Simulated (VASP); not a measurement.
# BeH2 (P6_422) in VASP: notebook

Runs on BeH2. Level: PBE. Tasks: single point, relaxation of cell and atoms.

Everything below comes from runs of VASP 6.6.1. Logs are shortened: lines on timing, memory, paths and dates and some standing lists are left out, and cuts for length are marked.

### Step 1. The cell of the first run

Symmetry: P6_422, No. 181, hexagonal system. The conventional cell has a = 4.377 Å, b = 4.377 Å, c = 4.719 Å, α = 90.00°, β = 90.00°, γ = 120.00°. Within 1.9 Å of Be (site symmetry 222) lie 4 H at 1.42 Å. H (site symmetry 2) has 2 Be at 1.42 Å within 1.9 Å.

The cell was generated, and may not be a known phase.

### Step 2. Single point, PBE

INCAR

```
  PREC = Accurate
  ENCUT = 520
  EDIFF = 1E-6
  ISMEAR = 0
  SIGMA = 0.1
  LREAL = False
  LASPH = True
  NELM = 60
  ALGO = Normal
  ISIF = 2
  LWAVE = False
  LCHARG = False
  GGA = PE
  NBANDS = 16
```

KPOINTS

```
Automatic mesh
0
Gamma
  6 6 4
```

POSCAR

```
BeH2
1.0
    4.3768557000      0.0000000000      0.0000000000
   -2.1884279000      3.7904682000      0.0000000000
    0.0000000000      0.0000000000      4.7185229000
Be H
3 6
Direct
    0.0000000000      0.5000000000      0.3333333000
    0.5000000000      0.5000000000      0.6666667000
    0.5000000000      0.0000000000      0.0000000000
    0.8077630000      0.6155260000      0.5000000000
    0.1922370000      0.3844740000      0.5000000000
    0.8077630000      0.1922370000      0.1666667000
    0.1922370000      0.8077630000      0.1666667000
    0.3844740000      0.1922370000      0.8333333000
    0.6155260000      0.8077630000      0.8333333000
```

Potentials or basis: VASP PAW PBE potentials, release 64 (Be, H).

The run is started by

```
> cat potpaw_PBE.64/Be/POTCAR potpaw_PBE.64/H/POTCAR > POTCAR
> mpirun -np 1 vasp_std > vasp.out
```

OUTCAR:

```text
PREC = Accurate
   ENCUT = 520
   EDIFF = 1E-6
   ISMEAR = 0
   LREAL = False
   LASPH = True
   NELM = 60
   ISIF = 2
   GGA = PE

 ion  position               nearest neighbor table
   1  0.000  0.500  0.333-   6 1.42   7 1.42   4 1.42   5 1.42
   2  0.500  0.500  0.667-   8 1.42   9 1.42   4 1.42   5 1.42
   3  0.500  0.000  0.000-   6 1.42   7 1.42   8 1.42   9 1.42
   4  0.808  0.616  0.500-   2 1.42   1 1.42
   5  0.192  0.384  0.500-   2 1.42   1 1.42
   6  0.808  0.192  0.167-   1 1.42   3 1.42
   7  0.192  0.808  0.167-   1 1.42   3 1.42
   8  0.384  0.192  0.833-   2 1.42   3 1.42
   9  0.616  0.808  0.833-   2 1.42   3 1.42

  LATTYP: Found a hexagonal cell.
 ALAT       =     4.3768557000
 C/A-ratio  =     1.0780622491

  Lattice vectors:

 A1 = (   4.3768557000,   0.0000000000,   0.0000000000)
 A2 = (  -2.1884279000,   3.7904682000,   0.0000000000)
 A3 = (   0.0000000000,   0.0000000000,   4.7185229000)

Analysis of symmetry for initial positions (statically):
=====================================================================
 Subroutine PRICEL returns:
 Original cell was already a primitive cell.

 Routine SETGRP: Setting up the symmetry group for a
 hexagonal supercell.

 Subroutine GETGRP returns: Found 12 space group operations
 (whereof  4 operations were pure point group operations)
 out of a pool of 24 trial point group operations.

The static configuration has the point symmetry D_2 .
 The point group associated with its full space group is D_6 .

Analysis of symmetry for dynamics (positions and initial velocities):
=====================================================================
 Subroutine PRICEL returns:
 Original cell was already a primitive cell.

 Routine SETGRP: Setting up the symmetry group for a
 hexagonal supercell.

 Subroutine GETGRP returns: Found 12 space group operations
 (whereof  4 operations were pure point group operations)
 out of a pool of 24 trial point group operations.

The dynamic configuration has the point symmetry D_2 .
 The point group associated with its full space group is D_6 .

 Subroutine INISYM returns: Found 12 space group operations
 (whereof  4 operations are pure point group operations),
 and found     1 'primitive' translations

----------------------------------------------------------------------------------------

                                     Primitive cell

  volume of cell :      78.2819

  direct lattice vectors                    reciprocal lattice vectors
     4.376855700  0.000000000  0.000000000     0.228474519  0.131909829  0.000000000
    -2.188427900  3.790468200  0.000000000     0.000000000  0.263819652  0.000000000
     0.000000000  0.000000000  4.718522900     0.000000000  0.000000000  0.211930729

  length of vectors
     4.376855700  4.376855703  4.718522900     0.263819652  0.263819652  0.211930729

  position of ions in fractional coordinates (direct lattice)
     0.000000000  0.500000000  0.333333300
     0.500000000  0.500000000  0.666666700
     0.500000000  0.000000000  0.000000000
     0.807763000  0.615526000  0.500000000
     0.192237000  0.384474000  0.500000000
     0.807763000  0.192237000  0.166666700
     0.192237000  0.807763000  0.166666700
     0.384474000  0.192237000  0.833333300
     0.615526000  0.807763000  0.833333300

  ion indices of the primitive-cell ions
   primitive index   ion index
                 1           1
                 2           2
                 3           3
                 4           4
                 5           5
                 6           6
                 7           7
                 8           8
                 9           9

----------------------------------------------------------------------------------------

 KPOINTS: Automatic mesh

Automatic generation of k-mesh.
 Grid dimensions read from file:
 generate k-points for:    6    6    4

 Generating k-lattice:

  Cartesian coordinates                     Fractional coordinates (reciprocal lattice)
     0.038079086  0.021984971  0.000000000     0.166666667  0.000000000  0.000000000
     0.000000000  0.043969942  0.000000000     0.000000000  0.166666667  0.000000000
     0.000000000  0.000000000  0.052982682     0.000000000  0.000000000  0.250000000

  Length of vectors
     0.043969942  0.043969942  0.052982682

  Shift w.r.t. Gamma in fractional coordinates (k-lattice)
     0.000000000  0.000000000  0.000000000

 Subroutine IBZKPT returns following result:
 ===========================================

 Found     21 irreducible k-points:

 Following reciprocal coordinates:
            Coordinates               Weight
  0.000000  0.000000  0.000000      1.000000
  0.166667  0.000000  0.000000      6.000000
  0.333333  0.000000  0.000000      6.000000
  0.500000  0.000000  0.000000      3.000000
  0.166667  0.166667  0.000000      6.000000
  0.333333  0.166667  0.000000     12.000000
[... 13 lines left out ...]
  0.333333  0.166667  0.500000     12.000000
  0.333333  0.333333  0.500000      2.000000
   k-points           NKPTS =     21   k-points in BZ     NKDIM =     21   number of bands    NBANDS=     16
   number of dos      NEDOS =    301   number of ions     NIONS =      9
   total plane-waves  NPLWV =  46656
   dimension x,y,z NGX =    36 NGY =   36 NGZ =   36
   dimension x,y,z NGXF=    72 NGYF=   72 NGZF=   72
   ions per type =               3   6
   NGX,Y,Z   is equivalent  to a cutoff of  13.67, 13.67, 12.68 a.u.
   NGXF,Y,Z  is equivalent  to a cutoff of  27.35, 27.35, 25.37 a.u.
 SYSTEM =  unknown system
   PREC   = accura    normal or accurate (medium, high low for compatibility)
   ISTART =      0    job   : 0-new  1-cont  2-samecut
   ICHARG =      2    charge: 1-file 2-atom 10-const
   ISPIN  =      1    spin polarized calculation?
   LNONCOLLINEAR =      F non collinear calculations
   LSORBIT =      F    spin-orbit coupling
   LASPH  =      T    aspherical Exc in radial PAW
   ENCUT  =  520.0 eV  38.22 Ry    6.18 a.u.   8.14  8.14  8.77*2*pi/ulx,y,z
   NELM   =     60;   NELMIN=  2; NELMDL= -5     # of ELM steps
   EDIFF  = 0.1E-05   stopping-criterion for ELM
   LREAL  =      F    real-space projection
   EDIFFG = 0.1E-04   stopping-criterion for IOM
   NSW    =      0    number of steps for IOM
   IBRION =     -1    ionic relax: 0-MD 1-quasi-New 2-CG
   NFREE  =      0    steps in history (QN), initial steepest desc. (CG)
   ISIF   =      2    stress and relaxation
   ISYM   =      2    0-nonsym 1-usesym 2-fastsym
   POTIM  = 0.5000    time-step for ionic-motion
   TEBEG  =    0.0;   TEEND  =   0.0 temperature during run
   PSTRESS=    0.0 pullay stress
   NELECT =      12.0000    total number of electrons
   NUPDOWN=      -1.0000    fix difference up-down
   EMIN   =  10.00;   EMAX   =-10.00  energy-range for DOS
   EFERMI =   0.00;   METHOD = LEGACY
   ISMEAR =     0;   SIGMA  =   0.10  broadening in eV -4-tet -1-fermi 0-gaus
   EFERMI_NEDOS =   21; number of points for ismear=-14 and -15
   IALGO  =     38    algorithm
   IMIX   =      4    mixing-type and parameters
     AMIX     =   0.40;   BMIX     =  1.00
     AMIX_MAG =   1.60;   BMIX_MAG =  1.00
  volume/ion in A,a.u.               =       8.70        58.70
  Fermi-wavevector in a.u.,A,eV,Ry     =   0.876156  1.655695 10.444508  0.767650
  Thomas-Fermi vector in A             =   1.995927
   LORBIT       =      0    0 simple, 1 ext, 2 COOP (PROOUT), +10 PAW based schemes
   GGA     = PE    functional components
   LHFCALC =     F    Hartree Fock is set to
   AEXX    =    0.0000 exact exchange contribution
   IVDW    =     0    specifies the selected vdW correction
   LEPSILON=     F    determine dielectric tensor
   LRPA    =     F    only Hartree local field effects (RPA)
 non-spin polarized calculation
 Gauss-broadening in eV      SIGMA  =   0.10
  energy-cutoff  :      520.00
  volume of cell :       78.28
 maximum number of plane-waves:      2124
 NGX is ok and might be reduce to    36
   NGX = 17   NGY = 17   NGZ = 17

 number of electron      11.9999998 magnetization

 Free energy of the ion-electron system (eV)
  ---------------------------------------------------
  ext. energy  EPLUGINS =         0.00000000
  ---------------------------------------------------
  free energy    TOTEN  =       -31.78588781 eV

  energy without entropy =      -31.78588781  energy(sigma->0) =      -31.78588781

 E-fermi :  -2.2922     XC(G=0):  -7.6479

 val. band max:       -2.7156760804   @ k =   0.0000   0.0000   0.5000
 cond. band min:       3.2804451868   @ k =   0.5000   0.0000   0.5000
 fundamental gap:      5.9961212672
 Fermi energy:        -2.2922294833

 k-point     1 :       0.0000    0.0000    0.0000
  band No.  band energies     occupation
      1      -8.6802      2.00000
      2      -4.5809      2.00000
      3      -4.5809      2.00000
      4      -3.5354      2.00000
      5      -3.5354      2.00000
      6      -3.0427      2.00000
[... 8 lines left out ...]
     15       8.0840      0.00000
     16       8.0840      0.00000

 k-point     2 :       0.1667    0.0000    0.0000
  band No.  band energies     occupation
      1      -8.4730      2.00000
      2      -4.8116      2.00000
      3      -4.5815      2.00000
      4      -3.6992      2.00000
      5      -3.5288      2.00000
      6      -3.1733      2.00000
[... 8 lines left out ...]
     15       9.1530      0.00000
     16       9.4937      0.00000
[... 330 lines left out ...]
      5      -3.7597      2.00000
      6      -3.5496      2.00000
[... 8 lines left out ...]
     15      11.4273      0.00000
     16      11.9388      0.00000

 k-point    21 :       0.3333    0.3333    0.5000
  band No.  band energies     occupation
      1      -6.4783      2.00000
      2      -5.5989      2.00000
      3      -5.5989      2.00000
      4      -4.3264      2.00000
      5      -4.3264      2.00000
      6      -3.8526      2.00000
[... 8 lines left out ...]
     15      10.5676      0.00000
     16      12.7300      0.00000

------------------------ aborting loop because EDIFF is reached ----------------------------------------

  FORCE on cell =-STRESS in cart. coord.  units (eV):
  Direction    XX          YY          ZZ          XY          YZ          ZX
  --------------------------------------------------------------------------------------
  -------------------------------------------------------------------------------------
  Total       -0.0035961     -0.0035961     -0.0125215      0.0000000      0.0000000      0.0000000
  in kB       -0.0736014     -0.0736014     -0.2562750      0.0000000      0.0000000      0.0000000
  external PRESSURE =      -0.1344926 kB  Pullay stress =       0.0000000 kB

 VOLUME and BASIS-vectors are now :
 -----------------------------------------------------------------------------
  energy-cutoff  :      520.00
  volume of cell :       78.28
      direct lattice vectors                 reciprocal lattice vectors
     4.376855700  0.000000000  0.000000000     0.228474519  0.131909829  0.000000000
    -2.188427900  3.790468200  0.000000000     0.000000000  0.263819652  0.000000000
     0.000000000  0.000000000  4.718522900     0.000000000  0.000000000  0.211930729

 POSITION                                       TOTAL-FORCE (eV/Angst)
 -----------------------------------------------------------------------------------
     -1.09421      1.89523      1.57284        -0.000000      0.000000      0.000000
      1.09421      1.89523      3.14568        -0.000000      0.000000     -0.000000
      2.18843      0.00000      0.00000        -0.000000      0.000000      0.000000
      2.18843      2.33313      2.35926        -0.000000      0.004453      0.000000
     -0.00000      1.45734      2.35926         0.000000     -0.004453      0.000000
      3.11477      0.72867      0.78642         0.003857     -0.002227     -0.000000
     -0.92634      3.06180      0.78642        -0.003857      0.002227     -0.000000
      1.26209      0.72867      3.93210        -0.003857     -0.002227      0.000000
      0.92634      3.06180      3.93210         0.003857      0.002227      0.000000
 -----------------------------------------------------------------------------------
    total drift:                               -0.000000      0.000000     -0.000030

  FREE ENERGIE OF THE ION-ELECTRON SYSTEM (eV)
  ---------------------------------------------------
  free  energy   TOTEN  =       -31.7858878145 eV

  energy  without entropy=      -31.7858878145  energy(sigma->0) =      -31.78588781
```

It took 24 s on 1 thread of Oxide Virtual Turin-like, shared host; peak memory 0.17 GiB.

What came out:

- Free energy: -31.7859 eV
- Pressure: 0.0 GPa
- Largest force: 0.004 eV/Å
- Band gap on the k mesh: 6.00 eV (least direct gap 6.59 eV)

Forces on the atoms (eV/Å):
```
Be   0.000  0.000  0.000
Be   0.000  0.000  0.000
Be   0.000  0.000  0.000
H    0.000  0.004  0.000
H    0.000 -0.004  0.000
H    0.004 -0.002  0.000
H   -0.004  0.002  0.000
H   -0.004 -0.002  0.000
H    0.004  0.002  0.000
```

[end of part 1 of 2]
